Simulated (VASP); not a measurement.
**MgO: single point with LDA**

MgO, a slab with vacuum:

```
Mg O
1.0
     3.25000    0.00000    0.00000
    -1.62500    2.81458    0.00000
     0.00000    0.00000   28.00000
Mg O
1 1
Direct
  0.33333 0.66667 0.51530
  0.66667 0.33333 0.48470
```

| Property | Result |
| --- | --- |
| Program | VASP 6.6.1 |
| Task | single point |
| Functional | LDA |
| Potentials or basis | VASP PAW LDA potentials, release 64 (Mg, O) |
| Cutoff | 520 eV |
| k mesh | 9 × 9 × 1 |
| Occupations | gaussian, width 0.02 eV |
| Spin | no spin polarisation |

```json
{
 "Largest force": "4.327 eV/Å",
 "Band gap on the k mesh": "0.52 eV, direct"
}
```

Forces on the atoms (eV/Å):
```
Mg   0.000  0.000 -4.327
O    0.000  0.000  4.327
```

Levels at points of the mesh, in eV from the valence-band top:
```tsv
k point	band 1	band 2	band 3	band 4	band 5	band 6	band 7	band 8	band 9
(0.00, 0.00, 0.00)	-15.21	-2.48	0.00	0.00	0.52	2.93	3.52	4.48	5.74
```

Run time: 30 s on 1 thread of Intel(R) Xeon(R) Platinum 8559C (Emerald Rapids) (shared host), peak memory 0.27 GiB.
